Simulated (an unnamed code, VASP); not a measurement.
## Two plane-wave programs on LiCl

Contents of POSCAR:

```
LiCl
1.0
    0.0000000000      2.5910427516      2.5560252063
    2.5910427516      0.0000000000      2.5560252063
    2.5910427516      2.5910427516      0.0000000000
Li Cl
1 1
Direct
    0.0000000000      0.0000000000      0.0000000000
    0.5000000000      0.5000000000      0.5000000000
```

INCAR.step1

```
PREC = Accurate ; ENCUT = 520
EDIFF = 1E-5 ; ISMEAR = 0
SIGMA = 0.01 ; LREAL = False
LASPH = True ; NELM = 80
ALGO = Normal ; ISIF = 2
LWAVE = True ; NBANDS = 12
GGA = PE
```

File INCAR.step2:

```
PREC = Accurate ; ENCUT = 520
EDIFF = 1E-7 ; ISMEAR = 0
SIGMA = 0.01 ; LREAL = False
LASPH = True ; NELM = 80
ALGO = Normal ; ISIF = 2
LWAVE = False ; LCHARG = True
GGA = PE ; LHFCALC = True
HFSCREEN = 0.2079 ; PRECFOCK = Normal
LELF = True ; LVHAR = True
NBANDS = 12 ; ISTART = 1
```

File KPOINTS:

```
Automatic mesh
0
Gamma
  6 6 6
```

Input for the unnamed code:

```yaml
crystal:
  lattice:
    - [0.0, 2.5910427516, 2.5560252063]
    - [2.5910427516, 0.0, 2.5560252063]
    - [2.5910427516, 2.5910427516, 0.0]
  atoms:
    - { symbol: Li, position: [0.0, 0.0, 0.0] }
    - { symbol: Cl, position: [0.5, 0.5, 0.5] }
kpoints:
  mp_grid: { grid: [6, 6, 6] }
  band_path:
    path:
      - [0.0, 0.0, 0.0]
      - [0.5, 0.0, 0.5]
      - [0.625, 0.25, 0.625]
      - [0.375, 0.375, 0.75]
      - [0.5, 0.5, 0.5]
      - [0.5, 0.25, 0.75]
      - [0.052083, 0.052083, 0.104167]
    npoints: 1
hamiltonian:
  xc: hse06
scf:
  occupations: { method: fixed }
  n_extra_bands: 4
output:
  forces: true
  stress: true
  eigenvalues: true
```

Change from the starting cell: biaxial_xy strain +1.4%.

Alike in both runs: task single point; functional HSE06; k mesh 6 × 6 × 6; no spin polarisation.

|  | VASP | unnamed code |
| --- | --- | --- |
| version | VASP 6.6.1 | unnamed code |
| potentials or method | VASP PAW PBE potentials, release 64 (Li_sv, Cl) | plane waves, PAW |
| plane-wave cutoff (eV) | 520 | 420 |
| occupations | gaussian, width 0.01 eV | fixed |
| valence electrons in the cell | 10 | 10 |

|  | VASP | unnamed code | unnamed code less VASP |
| --- | --- | --- | --- |
| gap on the k mesh at the Fermi level (eV) | 7.62 | 7.61 | -0.006 |

The unnamed code's warnings: stress exchange threshold loose, stress scf threshold loose.

Noted on VASP's run: the cutoff is under 1.25 times that of the potentials, so the pressure is a little rough.

Cost of the runs:

|  | unnamed code | VASP |
| --- | --- | --- |
| wall time | 13 s | not given |
| run on | 4 threads | 1 core |
| processor | Arm Neoverse V2 | Intel Xeon Platinum 8259CL (Skylake/Cascade Lake) |
| launch command | `dft run input.yaml --threads 4 --pin off --max-ram 5529MiB --backend cpu --events-out ev --progress --plain --runs-dir out` | `mpirun -np 1 vasp_std > vasp.out` |

Each time is that of a single run on a shared host, so it is rough. A run may also have computed things that aren't shown. The unnamed code was a development build.
